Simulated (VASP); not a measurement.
# Al12O in VASP: a series of runs

The runs below take Al12O through single point, with LDA.

Program: VASP 6.6.1. These are calculated values, not measurements. Logs are shortened: lines on timing, memory, paths and dates and some standing lists are left out, and cuts for length are marked.

## (1) The cell of the first run

The cell holds a slab with vacuum, 13 atoms: a = 5.634 Å, b = 5.634 Å, c = 20.032 Å, α = 90.00°, β = 90.00°, γ = 120.00°.

## (2) Single point, LDA

The input, INCAR:

```
SYSTEM = Al12O
PREC = Accurate
ENCUT = 520
EDIFF = 1E-6
ISMEAR = 0
SIGMA = 0.1
LREAL = .False.
LASPH = .True.
NELM = 100
ALGO = Normal
ISIF = 2
LWAVE = .False.
LCHARG = .False.
LDIPOL = .True.
IDIPOL = 3
DIPOL = 0.5 0.5 0.328
GGA = CA
NBANDS = 33
```

The input, KPOINTS:

```
regular mesh
0
Gamma
  6 6 1
  0 0 0
```

The input, POSCAR:

```
Al12O
1.0
    5.6336864727      0.0000000000      0.0000000000
   -2.8168432363      4.8789156023      0.0000000000
    0.0000000000      0.0000000000     20.0321727095
Al O
12 1
Direct
    0.3333333333      0.1666666667      0.1996787896
    0.3333333333      0.6666666667      0.1996787896
    0.8333333333      0.1666666667      0.1996787896
    0.8333333333      0.6666666667      0.1996787896
    0.1666666667      0.3333333333      0.3128097176
    0.1666666667      0.8333333333      0.3128097176
    0.6666666667      0.3333333333      0.3128097176
    0.6666666667      0.8333333333      0.3128097176
    0.0000000000      0.0000000000      0.4259234799
    0.0000000000      0.5000000000      0.4259234799
    0.5000000000      0.0000000000      0.4259234799
    0.5000000000      0.5000000000      0.4259234799
    0.0000000000      0.0000000000      0.5082975492
```

Potentials or basis: VASP PAW LDA potentials, release 64 (Al, O).

The run is started by

```console
cat potpaw_LDA.64/Al/POTCAR potpaw_LDA.64/O/POTCAR > POTCAR
mpirun -np 1 vasp_std > vasp.out
```

OUTCAR:

```text
SYSTEM = Al12O
   PREC = Accurate
   ENCUT = 520
   EDIFF = 1E-6
   ISMEAR = 0
   LREAL = .False.
   LASPH = .True.
   NELM = 100
   ISIF = 2
   GGA = CA

 ion  position               nearest neighbor table
   1  0.333  0.167  0.200-   5 2.79   6 2.79   7 2.79   2 2.82   2 2.82   3 2.82   3 2.82   4 2.82
                             4 2.82
   2  0.333  0.667  0.200-   6 2.79   5 2.79   8 2.79   1 2.82   1 2.82   4 2.82   4 2.82   3 2.82
                             3 2.82
   3  0.833  0.167  0.200-   7 2.79   8 2.79   5 2.79   4 2.82   4 2.82   1 2.82   1 2.82   2 2.82
                             2 2.82
   4  0.833  0.667  0.200-   8 2.79   7 2.79   6 2.79   3 2.82   3 2.82   2 2.82   2 2.82   1 2.82
                             1 2.82
   5  0.167  0.333  0.313-   9 2.79  12 2.79  10 2.79   1 2.79   2 2.79   3 2.79   6 2.82   6 2.82
                             7 2.82   7 2.82   8 2.82   8 2.82
   6  0.167  0.833  0.313-  10 2.79  11 2.79   9 2.79   2 2.79   1 2.79   4 2.79   5 2.82   5 2.82
                             8 2.82   8 2.82   7 2.82   7 2.82
   7  0.667  0.333  0.313-  11 2.79  10 2.79  12 2.79   3 2.79   4 2.79   1 2.79   8 2.82   8 2.82
                             5 2.82   5 2.82   6 2.82   6 2.82
   8  0.667  0.833  0.313-  12 2.79   9 2.79  11 2.79   4 2.79   3 2.79   2 2.79   7 2.82   7 2.82
                             6 2.82   6 2.82   5 2.82   5 2.82
   9  0.000  0.000  0.426-  13 1.65   5 2.79   8 2.79   6 2.79  10 2.82  10 2.82  11 2.82  11 2.82
                            12 2.82  12 2.82
  10  0.000  0.500  0.426-   6 2.79   7 2.79   5 2.79   9 2.82   9 2.82  12 2.82  12 2.82  11 2.82
                            11 2.82
  11  0.500  0.000  0.426-   7 2.79   6 2.79   8 2.79  12 2.82  12 2.82   9 2.82   9 2.82  10 2.82
                            10 2.82
  12  0.500  0.500  0.426-   8 2.79   5 2.79   7 2.79  11 2.82  11 2.82  10 2.82  10 2.82   9 2.82
                             9 2.82
  13  0.000  0.000  0.508-   9 1.65

  LATTYP: Found a hexagonal cell.
 ALAT       =     5.6336864727
 C/A-ratio  =     3.5557840868

  Lattice vectors:

 A1 = (   5.6336864727,   0.0000000000,   0.0000000000)
 A2 = (  -2.8168432363,   4.8789156023,   0.0000000000)
 A3 = (   0.0000000000,   0.0000000000,  20.0321727095)

Analysis of symmetry for initial positions (statically):
=====================================================================
 Subroutine PRICEL returns:
 Original cell was already a primitive cell.

 Routine SETGRP: Setting up the symmetry group for a
 hexagonal supercell.

 Subroutine GETGRP returns: Found  6 space group operations
 (whereof  6 operations were pure point group operations)
 out of a pool of 24 trial point group operations.

The static configuration has the point symmetry C_3v.

Analysis of symmetry for dynamics (positions and initial velocities):
=====================================================================
 Subroutine PRICEL returns:
 Original cell was already a primitive cell.

 Routine SETGRP: Setting up the symmetry group for a
 hexagonal supercell.

 Subroutine GETGRP returns: Found  6 space group operations
 (whereof  6 operations were pure point group operations)
 out of a pool of 24 trial point group operations.

The dynamic configuration has the point symmetry C_3v.

 Subroutine INISYM returns: Found  6 space group operations
 (whereof  6 operations are pure point group operations),
 and found     1 'primitive' translations

----------------------------------------------------------------------------------------

                                     Primitive cell

  volume of cell :     550.6099

  direct lattice vectors                    reciprocal lattice vectors
     5.633686473  0.000000000  0.000000000     0.177503666  0.102481789  0.000000000
    -2.816843236  4.878915602  0.000000000     0.000000000  0.204963578  0.000000000
     0.000000000  0.000000000 20.032172709     0.000000000  0.000000000  0.049919697

  length of vectors
     5.633686473  5.633686473 20.032172709     0.204963578  0.204963578  0.049919697

  position of ions in fractional coordinates (direct lattice)
     0.333333333  0.166666667  0.199678790
     0.333333333  0.666666667  0.199678790
     0.833333333  0.166666667  0.199678790
     0.833333333  0.666666667  0.199678790
     0.166666667  0.333333333  0.312809718
     0.166666667  0.833333333  0.312809718
     0.666666667  0.333333333  0.312809718
     0.666666667  0.833333333  0.312809718
     0.000000000  0.000000000  0.425923480
     0.000000000  0.500000000  0.425923480
     0.500000000  0.000000000  0.425923480
[... 45 lines left out ...]
 Following reciprocal coordinates:
            Coordinates               Weight
  0.000000  0.000000  0.000000      1.000000
  0.166667 -0.000000  0.000000      6.000000
  0.333333 -0.000000  0.000000      6.000000
  0.500000 -0.000000  0.000000      3.000000
  0.166667  0.166667  0.000000      6.000000
  0.333333  0.166667  0.000000     12.000000
  0.333333  0.333333  0.000000      2.000000
   k-points           NKPTS =      7   k-points in BZ     NKDIM =      7   number of bands    NBANDS=     33
   number of dos      NEDOS =    301   number of ions     NIONS =     13
   total plane-waves  NPLWV = 264600
   dimension x,y,z NGX =    42 NGY =   42 NGZ =  150
   dimension x,y,z NGXF=    84 NGYF=   84 NGZF=  300
   ions per type =              12   1
   NGX,Y,Z   is equivalent  to a cutoff of  12.39, 12.39, 12.45 a.u.
   NGXF,Y,Z  is equivalent  to a cutoff of  24.79, 24.79, 24.90 a.u.
 SYSTEM =  Al12O
   PREC   = accura    normal or accurate (medium, high low for compatibility)
   ISTART =      0    job   : 0-new  1-cont  2-samecut
   ICHARG =      2    charge: 1-file 2-atom 10-const
   ISPIN  =      1    spin polarized calculation?
   LNONCOLLINEAR =      F non collinear calculations
   LSORBIT =      F    spin-orbit coupling
   LASPH  =      T    aspherical Exc in radial PAW
   ENCUT  =  520.0 eV  38.22 Ry    6.18 a.u.  10.47 10.47 37.25*2*pi/ulx,y,z
   NELM   =    100;   NELMIN=  2; NELMDL= -5     # of ELM steps
   EDIFF  = 0.1E-05   stopping-criterion for ELM
   LREAL  =      F    real-space projection
   EDIFFG = 0.1E-04   stopping-criterion for IOM
   NSW    =      0    number of steps for IOM
   IBRION =     -1    ionic relax: 0-MD 1-quasi-New 2-CG
   NFREE  =      0    steps in history (QN), initial steepest desc. (CG)
   ISIF   =      2    stress and relaxation
   ISYM   =      2    0-nonsym 1-usesym 2-fastsym
   POTIM  = 0.5000    time-step for ionic-motion
   TEBEG  =    0.0;   TEEND  =   0.0 temperature during run
   PSTRESS=    0.0 pullay stress
   NELECT =      42.0000    total number of electrons
   NUPDOWN=      -1.0000    fix difference up-down
   EMIN   =  10.00;   EMAX   =-10.00  energy-range for DOS
   EFERMI =   0.00;   METHOD = LEGACY
   ISMEAR =     0;   SIGMA  =   0.10  broadening in eV -4-tet -1-fermi 0-gaus
   EFERMI_NEDOS =   21; number of points for ismear=-14 and -15
   IALGO  =     38    algorithm
   IMIX   =      4    mixing-type and parameters
     AMIX     =   0.40;   BMIX     =  1.00
     AMIX_MAG =   1.60;   BMIX_MAG =  1.00
  volume/ion in A,a.u.               =      42.35       285.82
  Fermi-wavevector in a.u.,A,eV,Ry     =   0.694294  1.312025  6.558604  0.482044
  Thomas-Fermi vector in A             =   1.776747
   LORBIT       =      0    0 simple, 1 ext, 2 COOP (PROOUT), +10 PAW based schemes
   GGA     = CA    functional components
   LHFCALC =     F    Hartree Fock is set to
   AEXX    =    0.0000 exact exchange contribution
   IVDW    =     0    specifies the selected vdW correction
   LEPSILON=     F    determine dielectric tensor
   LRPA    =     F    only Hartree local field effects (RPA)
 non-spin polarized calculation
 Gauss-broadening in eV      SIGMA  =   0.10
  energy-cutoff  :      520.00
  volume of cell :      550.61
 maximum number of plane-waves:     14919
 NGX is ok and might be reduce to    42

 dipolmoment           0.000000      0.000000     -0.103687 electrons x Angstroem

 number of electron      42.0000005 magnetization

 dipolmoment           0.000000      0.000000      0.374518 electrons x Angstroem

 Free energy of the ion-electron system (eV)
  ---------------------------------------------------
  ext. energy  EPLUGINS =         0.00000000
  ---------------------------------------------------
  free energy    TOTEN  =       -53.91383946 eV

  energy without entropy =      -53.89315701  energy(sigma->0) =      -53.90349823

 E-fermi :  -0.5713     XC(G=0):  -4.6760

 val. band max:       -0.6248104248   @ k =   0.3333   0.3333   0.0000
 cond. band min:      -0.5436224610   @ k =   0.3333  -0.0000   0.0000
 fundamental gap:      0.0811879638
 Fermi energy:        -0.5712799031

 k-point     1 :       0.0000    0.0000    0.0000
  band No.  band energies     occupation
      1     -16.8235      2.00000
      2     -11.3554      2.00000
      3      -9.4888      2.00000
      4      -6.5947      2.00000
      5      -5.3893      2.00000
      6      -5.3893      2.00000
[... 241 lines left out ...]
     32       2.9625      0.00000
     33       3.0666      0.00000

------------------------ aborting loop because EDIFF is reached ----------------------------------------

 vacuum level on the upper side and lower side of the slab       (xc-potential included)         1.150        -1.257

  FORCE on cell =-STRESS in cart. coord.  units (eV):
  Direction    XX          YY          ZZ          XY          YZ          ZX
  --------------------------------------------------------------------------------------
  -------------------------------------------------------------------------------------
  Total       -3.6398849     -3.6398849      2.5482174     -0.0000000     -0.0000000     -0.0000000
  in kB      -10.5914201    -10.5914201      7.4148613     -0.0000000     -0.0000000     -0.0000000
  external PRESSURE =      -4.5893263 kB  Pullay stress =       0.0000000 kB

 VOLUME and BASIS-vectors are now :
 -----------------------------------------------------------------------------
  energy-cutoff  :      520.00
  volume of cell :      550.61
      direct lattice vectors                 reciprocal lattice vectors
     5.633686473  0.000000000  0.000000000     0.177503666  0.102481789  0.000000000
    -2.816843236  4.878915602  0.000000000     0.000000000  0.204963578  0.000000000
     0.000000000  0.000000000 20.032172709     0.000000000  0.000000000  0.049919697

 POSITION                                       TOTAL-FORCE (eV/Angst)
 -----------------------------------------------------------------------------------
      1.40842      0.81315      4.00000         0.049349      0.028492     -0.163507
     -0.00000      3.25261      4.00000        -0.000000      0.000000     -0.142315
      4.22526      0.81315      4.00000        -0.049349      0.028492     -0.163507
      2.81684      3.25261      4.00000        -0.000000     -0.056983     -0.163507
      0.00000      1.62631      6.26626         0.000000      0.009995      0.130480
     -1.40842      4.06576      6.26626         0.008656     -0.004997      0.130480
      2.81684      1.62631      6.26626        -0.000000      0.000000     -0.082473
      1.40842      4.06576      6.26626        -0.008656     -0.004997      0.130480
      0.00000      0.00000      8.53217        -0.000000      0.000000     -0.549571
     -1.40842      2.43946      8.53217         0.080235      0.046324      0.213210
      2.81684      0.00000      8.53217        -0.000000     -0.092648      0.213210
      1.40842      2.43946      8.53217        -0.080235      0.046324      0.213210
      0.00000      0.00000     10.18230        -0.000000      0.000000      0.233808
 -----------------------------------------------------------------------------------
    total drift:                                0.000000      0.000000      0.000367

  FREE ENERGIE OF THE ION-ELECTRON SYSTEM (eV)
  ---------------------------------------------------
  free  energy   TOTEN  =       -53.9138394619 eV

  energy  without entropy=      -53.8931570057  energy(sigma->0) =      -53.90349823

 vacuum level on the upper side and lower side of the slab         6.038         3.564
```

Wall time 2.5 min (1 thread of Intel Xeon 6975P-C (Granite Rapids), shared host); peak memory 0.47 GiB.

What came out:

- Free energy: -53.9138 eV
- Largest force: 0.550 eV/Å
- Band gap on the k mesh: zero (bands 21 and 22 overlap by 0.72 eV)

Forces in eV/Å, atoms in the order of the input:
```
Al   0.049  0.028 -0.164
Al   0.000  0.000 -0.142
Al  -0.049  0.028 -0.164
Al   0.000 -0.057 -0.164
Al   0.000  0.010  0.130
Al   0.009 -0.005  0.130
Al   0.000  0.000 -0.082
Al  -0.009 -0.005  0.130
Al   0.000  0.000 -0.550
Al   0.080  0.046  0.213
Al   0.000 -0.093  0.213
Al  -0.080  0.046  0.213
O    0.000  0.000  0.234
```

Levels at points of the mesh, in eV from the Fermi level:
| k point | band 19 | band 20 | band 21 | band 22 | band 23 | band 24 |
| --- | --- | --- | --- | --- | --- | --- |
| (0.00, 0.00, 0.00) | -1.52 | -1.52 | -0.18 | -0.18 | -0.14 | 0.49 |
| (0.50, 0.00, 0.00) | -0.44 | -0.39 | -0.09 | 0.03 | 1.03 | 1.26 |

(Part 1 of 2 ends here.)

The gap in the log of VASP goes by the Fermi energy; the results here count the filled bands.